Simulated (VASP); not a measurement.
# HoO3 (P4/mmm) in VASP: notebook, part 2 of 2

VASP 6.6.1. The steps go on from the part before.

**4. Relaxation of cell and atoms, PBE**

Contents of INCAR:

```
SYSTEM = HoO3
PREC = Accurate
ENCUT = 600
EDIFF = 1E-7
ISMEAR = 0
SIGMA = 0.1
LREAL = .False.
LASPH = .True.
NELM = 200
ALGO = Normal
ISIF = 3
LWAVE = .False.
LCHARG = .False.
GGA = PE
IBRION = 2
NSW = 90
EDIFFG = -0.04
GGA_COMPAT = .False.
NELMIN = 4
LMAXMIX = 6
```

Contents of KPOINTS:

```
Automatic mesh
0
Gamma
  6 6 4
  0 0 0
```

Contents of POSCAR:

```
HoO3
1.0
    3.3997321636      0.0000000000      0.0000000000
    0.0000000000      3.3997321636      0.0000000000
    0.0000000000      0.0000000000      4.3600524677
Ho O
1 3
Direct
    0.0000000000      0.0000000000      0.0000000000
    0.5000000000      0.5000000000      0.8298326115
    0.0000000000      0.0000000000      0.5000000000
    0.5000000000      0.5000000000      0.1701673885
```

Potentials or basis: VASP PAW PBE potentials, release 64 (Ho_3, O), 4f in core.

Run with:

```bash
$ cat potpaw_PBE.64/Ho_3/POTCAR potpaw_PBE.64/O/POTCAR > POTCAR
$ mpirun -np 1 vasp_std > vasp.out
```

OUTCAR:

```text
SYSTEM = HoO3
   PREC = Accurate
   ENCUT = 600
   EDIFF = 1E-7
   ISMEAR = 0
   LREAL = .False.
   LASPH = .True.
   NELM = 200
   ISIF = 3
   GGA = PE
   IBRION = 2
   NSW = 90
   EDIFFG = -0.04
   NELMIN = 4

 ion  position               nearest neighbor table
   1  0.000  0.000  0.000-   3 2.18   3 2.18   4 2.52   2 2.52   2 2.52   4 2.52   2 2.52   4 2.52
                             2 2.52   4 2.52
   2  0.500  0.500  0.830-   4 1.48   1 2.52   1 2.52   1 2.52   1 2.52
   3  0.000  0.000  0.500-   1 2.18   1 2.18
   4  0.500  0.500  0.170-   2 1.48   1 2.52   1 2.52   1 2.52   1 2.52

  LATTYP: Found a simple tetragonal cell.
 ALAT       =     3.3997321636
 C/A-ratio  =     1.2824693999

  Lattice vectors:

 A1 = (   3.3997321636,   0.0000000000,   0.0000000000)
 A2 = (   0.0000000000,   3.3997321636,   0.0000000000)
 A3 = (   0.0000000000,   0.0000000000,   4.3600524677)

Analysis of symmetry for initial positions (statically):
=====================================================================
 Subroutine PRICEL returns:
 Original cell was already a primitive cell.

 Routine SETGRP: Setting up the symmetry group for a
 simple tetragonal supercell.

 Subroutine GETGRP returns: Found 16 space group operations
[... 178 lines left out ...]
  -------------------------------------------------------------------------------------
  Total        0.0946090      0.0946090      0.3528020      0.0000000      0.0000000      0.0000000
  in kB        3.0078906      3.0078906     11.2165819      0.0000000      0.0000000      0.0000000
  external PRESSURE =       5.7441210 kB  Pullay stress =       0.0000000 kB
[... 101 lines left out ...]
--------------------------------------- Ionic step        4  -------------------------------------------

 number of electron      26.9999986 magnetization

 Free energy of the ion-electron system (eV)
  ---------------------------------------------------
  ext. energy  EPLUGINS =         0.00000000
  ---------------------------------------------------
  free energy    TOTEN  =       -25.45049897 eV

  energy without entropy =      -25.42444759  energy(sigma->0) =      -25.43747328

 E-fermi :   1.9108     XC(G=0): -10.6400

 val. band max:        1.8958964143   @ k =   0.3333   0.1667   0.2500
 cond. band min:       1.9122780947   @ k =   0.3333   0.3333   0.2500
 fundamental gap:      0.0163816805
 Fermi energy:         1.9107788586

 k-point     1 :       0.0000    0.0000    0.0000
  band No.  band energies     occupation
      1     -20.8257      2.00000
      2     -20.8257      2.00000
      3     -20.5539      2.00000
      4     -20.1497      2.00000
      5     -13.9439      2.00000
      6     -12.9730      2.00000
[... 457 lines left out ...]
      4     -18.6835      2.00000
      5     -13.3892      2.00000
      6     -12.7358      2.00000
[... 9 lines left out ...]
     16       6.7930      0.00000
     17       8.4349      0.00000

 [... further k-points ...]

------------------------ aborting loop because EDIFF is reached ----------------------------------------

  FORCE on cell =-STRESS in cart. coord.  units (eV):
  Direction    XX          YY          ZZ          XY          YZ          ZX
  --------------------------------------------------------------------------------------
  -------------------------------------------------------------------------------------
  Total        0.0113222      0.0113222      0.0501688      0.0000000      0.0000000      0.0000000
  in kB        0.3596843      0.3596843      1.5937681      0.0000000      0.0000000      0.0000000
  external PRESSURE =       0.7710456 kB  Pullay stress =       0.0000000 kB
[... 19 lines left out ...]
  FREE ENERGIE OF THE ION-ELECTRON SYSTEM (eV)
  ---------------------------------------------------
  free  energy   TOTEN  =       -25.4504989651 eV

  energy  without entropy=      -25.4244475917  energy(sigma->0) =      -25.43747328

 reached required accuracy - stopping structural energy minimisation
```

Run time: 61 s. Hardware: 1 thread of Intel Xeon Platinum 8488C (Sapphire Rapids), shared host; peak memory 0.19 GiB.

What came out:

```
Free energy                           : -25.4505 eV
Relaxed volume                        : 12.61 Å³/atom
Relaxed cell                          : a = 3.402 Å, b = 3.402 Å, c = 4.359 Å, α = 90.00°, β = 90.00°, γ = 90.00°
Space group after relaxing (to 0.1 Å) : P4/mmm (No. 123)
Energy gained by relaxing             : 0.6 meV/atom
Ionic steps                           : 4
Pressure after relaxing               : 0.1 GPa
Largest force after relaxing          : 0.003 eV/Å
Band gap on the k mesh                : zero (an odd number of electrons rules out a gap without spin polarisation)
```

Forces on the atoms (eV/Å):
```
Ho   0.000  0.000  0.000
O    0.000  0.000 -0.003
O    0.000  0.000  0.000
O    0.000  0.000  0.003
```

Stress tensor (GPa, compression positive):
```
0.04 0.00 0.00
0.00 0.04 0.00
0.00 0.00 0.16
```

The path:
| step | energy change (eV) | largest force (eV/Å) | pressure (GPa) | volume (Å³) |
| --- | --- | --- | --- | --- |
| 1 | 0.0000 | 0.3412 | 0.57 | 50.39 |
| 2 | 0.0052 | 0.5192 | -1.61 | 50.72 |
| 3 | -0.0022 | 0.0211 | -0.17 | 50.51 |
| 4 | -0.0025 | 0.0030 | 0.08 | 50.43 |

Final structure:
```cif
data_structure
_symmetry_space_group_name_H-M 'P 1'
_symmetry_Int_Tables_number 1
_cell_length_a 3.4016
_cell_length_b 3.4016
_cell_length_c 4.3587
_cell_angle_alpha 90.000
_cell_angle_beta 90.000
_cell_angle_gamma 90.000
_cell_volume 50.43
loop_
_atom_site_label
_atom_site_type_symbol
_atom_site_fract_x
_atom_site_fract_y
_atom_site_fract_z
_atom_site_occupancy
Ho1 Ho 0.00000 0.00000 0.00000 1
O1 O 0.50000 0.50000 0.82817 1
O2 O 0.00000 0.00000 0.50000 1
O3 O 0.50000 0.50000 0.17183 1
```

Caveat: the k points lie up to 0.36 Å⁻¹ apart in the final cell, too coarse for converged energies and pressures of a metal; spin-orbit coupling is left out, which moves the levels of the heavy elements; the 4f electrons are frozen in the core, so they carry no moment and show no levels; an odd number of electrons without spin polarisation forces a metal; a magnetic or distorted state may lie lower; the run has no spin polarisation. With open d or f shells a metallic result of PBE can be an artefact of self-interaction; +U or a hybrid may open a gap.

**5. Single point, PBE**

Contents of INCAR:

```
SYSTEM = HoO3
PREC = Accurate ; ENCUT = 600
EDIFF = 1E-6 ; ISMEAR = 0
SIGMA = 0.1 ; LREAL = .False.
LASPH = .True. ; NELM = 200
ALGO = Normal ; ISIF = 2
LWAVE = .False. ; LCHARG = .False.
GGA = PE ; NBANDS = 22
GGA_COMPAT = .False. ; LMAXMIX = 6
```

Contents of KPOINTS:

```
Automatic mesh
0
Gamma
  14 14 12
  0 0 0
```

Contents of POSCAR:

```
HoO3
1.0
    3.4127498342      0.0000000000      0.0000000000
    0.0000000000      3.4127498342      0.0000000000
    0.0000000000      0.0000000000      4.3353292539
Ho O
1 3
Direct
    0.0000000000      0.0000000000      0.0000000000
    0.5000000000      0.5000000000      0.8288373617
    0.0000000000      0.0000000000      0.5000000000
    0.5000000000      0.5000000000      0.1711626383
```

Potentials or basis: VASP PAW PBE potentials, release 64 (Ho_3, O), 4f in core.

Run with:

```bash
$ cat potpaw_PBE.64/Ho_3/POTCAR potpaw_PBE.64/O/POTCAR > POTCAR
$ mpirun -np 1 vasp_std > vasp.out
```

OUTCAR:

```text
SYSTEM = HoO3
   PREC = Accurate
   ENCUT = 600
   EDIFF = 1E-6
   ISMEAR = 0
   LREAL = .False.
   LASPH = .True.
   NELM = 200
   ISIF = 2
   GGA = PE

 ion  position               nearest neighbor table
   1  0.000  0.000  0.000-   3 2.17   3 2.17   4 2.52   2 2.52   2 2.52   4 2.52   2 2.52   4 2.52
                             2 2.52   4 2.52
   2  0.500  0.500  0.829-   4 1.48   1 2.52   1 2.52   1 2.52   1 2.52
   3  0.000  0.000  0.500-   1 2.17   1 2.17
   4  0.500  0.500  0.171-   2 1.48   1 2.52   1 2.52   1 2.52   1 2.52

  LATTYP: Found a simple tetragonal cell.
 ALAT       =     3.4127498342
 C/A-ratio  =     1.2703331520

  Lattice vectors:

 A1 = (   3.4127498342,   0.0000000000,   0.0000000000)
 A2 = (   0.0000000000,   3.4127498342,   0.0000000000)
 A3 = (   0.0000000000,   0.0000000000,   4.3353292539)

Analysis of symmetry for initial positions (statically):
=====================================================================
 Subroutine PRICEL returns:
 Original cell was already a primitive cell.

 Routine SETGRP: Setting up the symmetry group for a
 simple tetragonal supercell.

 Subroutine GETGRP returns: Found 16 space group operations
 (whereof 16 operations were pure point group operations)
 out of a pool of 16 trial point group operations.

The static configuration has the point symmetry D_4h.

Analysis of symmetry for dynamics (positions and initial velocities):
=====================================================================
 Subroutine PRICEL returns:
 Original cell was already a primitive cell.

 Routine SETGRP: Setting up the symmetry group for a
 simple tetragonal supercell.

 Subroutine GETGRP returns: Found 16 space group operations
 (whereof 16 operations were pure point group operations)
 out of a pool of 16 trial point group operations.

The dynamic configuration has the point symmetry D_4h.

 Subroutine INISYM returns: Found 16 space group operations
 (whereof 16 operations are pure point group operations),
 and found     1 'primitive' translations

[... 120 lines left out ...]
  Fermi-wavevector in a.u.,A,eV,Ry     =   1.328778  2.511026 24.023139  1.765651
  Thomas-Fermi vector in A             =   2.457990
   LORBIT       =      0    0 simple, 1 ext, 2 COOP (PROOUT), +10 PAW based schemes
   GGA     = PE    functional components
   LHFCALC =     F    Hartree Fock is set to
   AEXX    =    0.0000 exact exchange contribution
   IVDW    =     0    specifies the selected vdW correction
   LEPSILON=     F    determine dielectric tensor
   LRPA    =     F    only Hartree local field effects (RPA)
 non-spin polarized calculation
 Gauss-broadening in eV      SIGMA  =   0.10
  energy-cutoff  :      600.00
  volume of cell :       50.49
 maximum number of plane-waves:      1712
 NGX is ok and might be reduce to    28
   NGX = 13   NGY = 13   NGZ = 17

 number of electron      26.9999984 magnetization

 Free energy of the ion-electron system (eV)
  ---------------------------------------------------
  ext. energy  EPLUGINS =         0.00000000
  ---------------------------------------------------
  free energy    TOTEN  =       -25.45480973 eV

  energy without entropy =      -25.43498878  energy(sigma->0) =      -25.44489925

 E-fermi :   1.9225     XC(G=0): -10.6265

 val. band max:        1.9162733789   @ k =   0.3571   0.3571   0.2500
 cond. band min:       1.9235879069   @ k =   0.1429   0.0714   0.1667
 fundamental gap:      0.0073145280
 Fermi energy:         1.9224684717

 k-point     1 :       0.0000    0.0000    0.0000
  band No.  band energies     occupation
      1     -20.8189      2.00000
      2     -20.8189      2.00000
      3     -20.5307      2.00000
      4     -20.3084      2.00000
      5     -13.9392      2.00000
      6     -12.9125      2.00000
[... 589 lines left out ...]
     21      11.9881      0.00000
     22      15.3376      0.00000

 [... further k-points ...]

------------------------ aborting loop because EDIFF is reached ----------------------------------------

  FORCE on cell =-STRESS in cart. coord.  units (eV):
  Direction    XX          YY          ZZ          XY          YZ          ZX
  --------------------------------------------------------------------------------------
  -------------------------------------------------------------------------------------
  Total       -0.0584496     -0.0584496      0.7583475      0.0000000     -0.0000000      0.0000000
  in kB       -1.8546476     -1.8546476     24.0628940      0.0000000     -0.0000000      0.0000000
  external PRESSURE =       6.7845329 kB  Pullay stress =       0.0000000 kB

 VOLUME and BASIS-vectors are now :
 -----------------------------------------------------------------------------
  energy-cutoff  :      600.00
  volume of cell :       50.49
      direct lattice vectors                 reciprocal lattice vectors
     3.412749834  0.000000000  0.000000000     0.293018841  0.000000000  0.000000000
     0.000000000  3.412749834  0.000000000     0.000000000  0.293018841  0.000000000
     0.000000000  0.000000000  4.335329254     0.000000000  0.000000000  0.230662988

 POSITION                                       TOTAL-FORCE (eV/Angst)
 -----------------------------------------------------------------------------------
      0.00000      0.00000      0.00000         0.000000      0.000000      0.000000
      1.70637      1.70637      3.59328         0.000000      0.000000     -0.252555
      0.00000      0.00000      2.16766         0.000000      0.000000      0.000000
      1.70637      1.70637      0.74205         0.000000      0.000000      0.252555
 -----------------------------------------------------------------------------------
    total drift:                                0.000000      0.000000      0.000000

  FREE ENERGIE OF THE ION-ELECTRON SYSTEM (eV)
  ---------------------------------------------------
  free  energy   TOTEN  =       -25.4548097346 eV

  energy  without entropy=      -25.4349887751  energy(sigma->0) =      -25.44489925
```

stdout:

```text
POSCAR found type information on POSCAR HoO
 POSCAR found :  2 types and       4 ions
 scaLAPACK will be used
 LDA part: xc-table for (Slater+PW92), standard interpolation
 POSCAR, INCAR and KPOINTS ok, starting setup
 FFT: planning ... GRIDC
 FFT: planning ... GRID_SOFT
 FFT: planning ... GRID
 WAVECAR not read
 entering main loop
```

It took 3.6 min on 1 thread of Intel Xeon Platinum 8488C (Sapphire Rapids), shared host; peak memory 0.4 GiB.

Results:

| Item | Value |
| --- | --- |
| Free energy | -25.4548 eV |
| Pressure | 0.7 GPa |
| Largest force | 0.253 eV/Å |
| Band gap on the k mesh | zero (an odd number of electrons rules out a gap without spin polarisation) |

Forces in eV/Å, atoms in the order of the input:
```
Ho   0.000  0.000  0.000
O    0.000  0.000 -0.253
O    0.000  0.000  0.000
O    0.000  0.000  0.253
```

Stress tensor (GPa, compression positive):
```
-0.19  0.00  0.00
 0.00 -0.19  0.00
 0.00  0.00  2.41
```

Caveat: spin-orbit coupling is left out, which moves the levels of the heavy elements; the 4f electrons are frozen in the core, so they carry no moment and show no levels; an odd number of electrons without spin polarisation forces a metal; a magnetic or distorted state may lie lower; the run has no spin polarisation.

**6. Relaxation of cell and atoms, PBE**

Contents of INCAR:

```
SYSTEM = HoO3
ALGO = Normal ; EDIFF = 1E-7
EDIFFG = -0.01 ; ENCUT = 600
GGA = PE ; GGA_COMPAT = .False.
IBRION = 2 ; ISIF = 3
ISMEAR = 0 ; LASPH = .True.
LCHARG = .False. ; LMAXMIX = 6
LREAL = .False. ; LWAVE = .False.
NELM = 200 ; NELMIN = 4
NSW = 100 ; PREC = Accurate
SIGMA = 0.1
```

Contents of KPOINTS:

```
k-points
0
Gamma
  14 14 12
  0 0 0
```

Contents of POSCAR:

```
HoO3
1.0
    3.4151285046      0.0000000000      0.0000000000
    0.0000000000      3.4151285046      0.0000000000
    0.0000000000      0.0000000000      4.3293413114
Ho O
1 3
Direct
    0.0000000000      0.0000000000      0.0000000000
    0.5000000000      0.5000000000      0.8284636639
    0.0000000000      0.0000000000      0.5000000000
    0.5000000000      0.5000000000      0.1715363361
```

Potentials or basis: VASP PAW PBE potentials, release 64 (Ho_3, O), 4f in core.

Run with:

```bash
$ cat potpaw_PBE.64/Ho_3/POTCAR potpaw_PBE.64/O/POTCAR > POTCAR
$ mpirun -np 1 vasp_std > vasp.out
```

It took 10 min on 1 thread of Intel Xeon Platinum 8488C (Sapphire Rapids), shared host; peak memory 0.39 GiB.

The run converged. Its results:

| Quantity | Value |
| --- | --- |
| Free energy | -25.4578 eV |
| Relaxed volume | 12.63 Å³/atom |
| Relaxed cell | a = 3.403 Å, b = 3.403 Å, c = 4.362 Å, α = 90.00°, β = 90.00°, γ = 90.00° |
| Space group after relaxing (to 0.1 Å) | P4/mmm (No. 123) |
| Energy gained by relaxing | 0.9 meV/atom |
| Ionic steps | 5 |
| Pressure after relaxing | -0.1 GPa |
| Band gap on the k mesh | zero (an odd number of electrons rules out a gap without spin polarisation) |

Forces in eV/Å, atoms in the order of the input:
```
Ho   0.000  0.000  0.000
O    0.000  0.000 -0.002
O    0.000  0.000  0.000
O    0.000  0.000  0.002
```

Step by step:
| step | energy change (eV) | largest force (eV/Å) | pressure (GPa) | volume (Å³) |
| --- | --- | --- | --- | --- |
| 1 | 0.0000 | 0.2093 | 0.72 | 50.49 |
| 2 | 0.0037 | 0.5021 | -1.70 | 50.90 |
| 3 | -0.0024 | 0.0789 | -0.25 | 50.65 |
| 4 | -0.0033 | 0.0289 | -0.15 | 50.57 |
| 5 | -0.0035 | 0.0024 | -0.09 | 50.52 |

Final structure:
```yaml
crystal:
  lattice:
    - [3.40302, 0.00000, 0.00000]
    - [0.00000, 3.40302, 0.00000]
    - [0.00000, 0.00000, 4.36225]
  atoms:
    - { symbol: Ho, position: [0.00000, 0.00000, 0.00000] }
    - { symbol: O, position: [0.50000, 0.50000, 0.82837] }
    - { symbol: O, position: [0.00000, 0.00000, 0.50000] }
    - { symbol: O, position: [0.50000, 0.50000, 0.17163] }
```

Levels at points of the mesh, in eV from the Fermi level:
| k point | band 10 | band 11 | band 12 | band 13 | band 14 | band 15 | band 16 | band 17 |
| --- | --- | --- | --- | --- | --- | --- | --- | --- |
| (0.00, 0.00, 0.00) | -1.31 | -1.31 | -0.31 | -0.10 | -0.10 | 1.11 | 3.64 | 4.62 |
| (0.50, 0.00, 0.00) | -1.62 | -0.92 | -0.65 | -0.12 | 0.07 | 4.57 | 4.77 | 4.81 |
| (0.50, 0.50, 0.00) | -2.31 | -2.31 | -0.68 | -0.68 | -0.17 | 4.62 | 5.74 | 6.77 |
| (0.00, 0.00, 0.50) | -2.64 | -2.15 | -2.15 | 0.35 | 0.35 | 1.21 | 3.14 | 3.79 |
| (0.50, 0.00, 0.50) | -2.82 | -1.62 | -1.59 | -1.08 | -0.61 | 3.52 | 4.87 | 6.52 |
| (0.50, 0.50, 0.50) | -3.61 | -3.61 | -2.80 | 0.33 | 0.33 | 3.35 | 5.78 | 7.86 |

Caveat: spin-orbit coupling is left out, which moves the levels of the heavy elements; the 4f electrons are frozen in the core, so they carry no moment and show no levels; an odd number of electrons without spin polarisation forces a metal; a magnetic or distorted state may lie lower; the run has no spin polarisation.

**7. Summary**

```tsv
task	cell	k mesh	gap on the mesh (eV)	pressure (GPa)	relaxed volume (Å³/atom)	largest force (eV/Å)
single point	a = 3.415, b = 3.415, c = 4.329 Å, 4 atoms, atomic positions A	6 × 6 × 4	none	0.6	-	0.23
relaxation of cell and atoms	relaxed from a = 2.948, b = 2.948, c = 7.666 Å, 4 atoms, atomic positions B	6 × 6 × 2	none	0.1	12.55	0.01
relaxation of cell and atoms	relaxed from a = 3.400, b = 3.400, c = 4.360 Å, 4 atoms, atomic positions C	6 × 6 × 4	none	0.1	12.61	-
single point	a = 3.413, b = 3.413, c = 4.335 Å, 4 atoms, atomic positions D	14 × 14 × 12	none	0.7	-	0.25
relaxation of cell and atoms	relaxed from a = 3.415, b = 3.415, c = 4.329 Å, 4 atoms, atomic positions A	14 × 14 × 12	none	-0.1	12.63	-
```

Alike in all rows: level PBE; potentials or basis VASP PAW PBE potentials, release 64 (Ho_3, O), 4f in core; no spin polarisation; cutoff (eV) 600; smearing gaussian 0.1 eV.

Caveats: some runs use coarse meshes; spin-orbit coupling is left out, which moves the levels of the heavy elements; the 4f electrons are frozen in the core, so they carry no moment and show no levels; an odd number of electrons without spin polarisation forces a metal; a magnetic or distorted state may lie lower; the run has no spin polarisation; the volume moved by over 15 % at a fixed basis, so the end points are rough (at least some runs).

Absolute energies hang on the potentials; compare differences alone.

The gap in the log of VASP goes by the Fermi energy; the results here count the filled bands.